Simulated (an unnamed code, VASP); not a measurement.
**Two plane-wave programs on SiC2**

File POSCAR:

```
SiC2
1.0
    2.9301444329      0.0000000000      0.0000000000
   -1.4650722165      2.5375795157      0.0000000000
    0.0000000000      0.0000000000      7.1754822680
C Si
4 2
Direct
    0.0000000000      0.0000000000     -0.0197225661
    0.6666666667      0.3333333333      0.6910395341
    0.3333333333      0.6666666667      0.3353027124
    0.6666666667      0.3333333333      0.9057115667
    0.3333333333      0.6666666667      0.5953175209
    0.0000000000      0.0000000000      0.2423512318
```

Contents of INCAR.step1:

```
SYSTEM = SiC2
PREC = Accurate ; ENCUT = 520
ISMEAR = 0 ; SIGMA = 0.01
LREAL = .FALSE. ; LASPH = .TRUE.
NELM = 80 ; NBANDS = 21
GGA = PE ; ALGO = Normal
EDIFF = 1E-4 ; LWAVE = .TRUE.
LCHARG = .FALSE.
```

Contents of INCAR.step2:

```
SYSTEM = SiC2
PREC = Accurate ; ENCUT = 520
EDIFF = 1E-6 ; ISMEAR = 0
SIGMA = 0.01 ; LREAL = .FALSE.
LASPH = .TRUE. ; NELM = 80
ALGO = Normal ; ISIF = 2
LWAVE = .FALSE. ; LCHARG = .FALSE.
METAGGA = R2SCAN ; LMIXTAU = .TRUE.
NBANDS = 21 ; ISTART = 1
```

The input KPOINTS:

```
Automatic mesh
0
G
  12 12 4
  0 0 0
```

Input for the unnamed code:

```yaml
crystal:
  lattice:
    - [2.9301444329, 0.0, 0.0]
    - [-1.4650722165, 2.5375795157, 0.0]
    - [0.0, 0.0, 7.175482268]
  atoms:
    - { symbol: C, position: [0.0, 0.0, -0.0197225661] }
    - { symbol: C, position: [0.6666666667, 0.3333333333, 0.6910395341] }
    - { symbol: C, position: [0.3333333333, 0.6666666667, 0.3353027124] }
    - { symbol: C, position: [0.6666666667, 0.3333333333, 0.9057115667] }
    - { symbol: Si, position: [0.3333333333, 0.6666666667, 0.5953175209] }
    - { symbol: Si, position: [0.0, 0.0, 0.2423512318] }
kpoints:
  mp_grid: { grid: [12, 12, 4] }
  band_path:
    path:
      - [0.0, 0.0, 0.0]
      - [0.5, 0.0, 0.0]
      - [0.3333333333, 0.3333333333, 0.0]
      - [0.0, 0.0, 0.5]
      - [0.5, 0.0, 0.5]
      - [0.3333333333, 0.3333333333, 0.5]
      - [0.0, 0.5, 0.0]
    npoints: 1
hamiltonian:
  xc: r2scan
scf:
  occupations: { method: fixed }
  n_extra_bands: 5
output:
  forces: true
  stress: true
  eigenvalues: true
  write_density: true
  write_potential: true
  elf: true
  volumetric_format: npy
```

Alike in both runs: task single point; functional r2SCAN; k mesh 12 × 12 × 4; no spin polarisation.

|  | VASP | unnamed code |
| --- | --- | --- |
| version | VASP 6.6.1 | unnamed code |
| potentials or method | VASP PAW PBE potentials, release 64 (C, Si) | plane waves, PAW |
| plane-wave cutoff (eV) | 520 | 500 |
| occupations | gaussian, width 0.01 eV | fixed |
| valence electrons in the cell | 24 | 24 |

|  | VASP | unnamed code | unnamed code less VASP |
| --- | --- | --- | --- |
| gap on the k mesh at the Fermi level (eV) | 1.64 | 1.63 | -0.008 |
| pressure (GPa) | -0.1 | 0.0 | +0.07 |
| rms of the force components (eV/Å) | 0.019 | 0.000 | -0.0193 |

VASP's potentials were made for PBE, not for r2SCAN. Atom by atom the forces differ by 0.019 eV/Å (rms over components).

Run times:

- unnamed code: 6.5 s of wall time on 4 threads of an Arm Neoverse V1, started by `dft run input.yaml --threads 4 --pin off --max-ram 6451MiB --backend cpu --events-out ev --progress --plain --runs-dir out`.

Each time is that of a single run on a shared host, so it is rough. A time includes anything else that the run computed. The unnamed code was a development build. These times show the scale of the cost.
